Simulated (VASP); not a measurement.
Write the native input for VASP 6.6.1 that does the following.

```yaml
Task: single point
Functional: r2SCAN
Potentials_or_basis: VASP PAW PBE potentials, release 64 (Si, Ni)
Cutoff: 520 eV
k_mesh: 12 × 12 × 8
Occupations: gaussian, width 0.1 eV
Spin: no spin polarisation
Dipole_correction: no
Further_INCAR_settings: ALGO = Normal; EDIFF = 1e-07; NBANDS = 33
```

Crystal: SiNi2.

```
CELL_PARAMETERS angstrom
4.02433 0.00000 0.00000
-2.01216 3.48517 0.00000
0.00000 0.00000 5.12388
ATOMIC_POSITIONS crystal
Si 0.33333 0.66667 0.75000
Si 0.66667 0.33333 0.25000
Ni 0.00000 0.00000 0.00000
Ni 0.00000 0.00000 0.50000
Ni 0.33333 0.66667 0.25000
Ni 0.66667 0.33333 0.75000
```

This cell differs from its parent crystal: equal strain along all axes, cell held: +4.0 %.

The input as run:

POSCAR

```
SiNi2
1.0
    4.0243273058      0.0000000000      0.0000000000
   -2.0121636529      3.4851696799      0.0000000000
    0.0000000000      0.0000000000      5.1238836577
Si Ni
2 4
Direct
    0.3333333333      0.6666666667      0.7500000000
    0.6666666667      0.3333333333      0.2500000000
    0.0000000000      0.0000000000      0.0000000000
    0.0000000000      0.0000000000      0.5000000000
    0.3333333333      0.6666666667      0.2500000000
    0.6666666667      0.3333333333      0.7500000000
```

INCAR.step1

```
PREC = Accurate ; ENCUT = 520
ISMEAR = 0 ; SIGMA = 0.1
LREAL = False ; LASPH = True
NELM = 60 ; NBANDS = 33
GGA = PE ; ALGO = Normal
EDIFF = 1E-4 ; LWAVE = True
LCHARG = False
```

INCAR.step2

```
PREC = Accurate ; ENCUT = 520
EDIFF = 1E-7 ; ISMEAR = 0
SIGMA = 0.1 ; LREAL = False
LASPH = True ; NELM = 60
ALGO = Normal ; ISIF = 2
LWAVE = False ; LCHARG = False
METAGGA = R2SCAN ; LMIXTAU = True
NBANDS = 33 ; ISTART = 1
```

KPOINTS

```
Automatic mesh
0
Gamma
  12 12 8
```

Potentials or basis: VASP PAW PBE potentials, release 64 (Si, Ni).

The run is started by

```bash
$ cat potpaw_PBE.64/Si/POTCAR potpaw_PBE.64/Ni/POTCAR > POTCAR
$ cp INCAR.step1 INCAR
$ mpirun -np 1 vasp_std > vasp.out
$ cp INCAR.step2 INCAR
$ mpirun -np 1 vasp_std > vasp.out
```

It gave:

The pressure is -20.0 GPa. The band gap on the k mesh is zero (bands 24 and 25 overlap by 3.15 eV).

Caveat: the cell differs from its parent crystal (equal strain along all axes, cell held: +4.0 %); the cell stands under tension; the PAW data sets were made with another functional, which shifts forces and pressure a little.

Run time: 18 min on 1 thread of Intel(R) Xeon(R) Platinum 8488C (Sapphire Rapids), with other jobs on the host, peak memory 0.31 GiB.
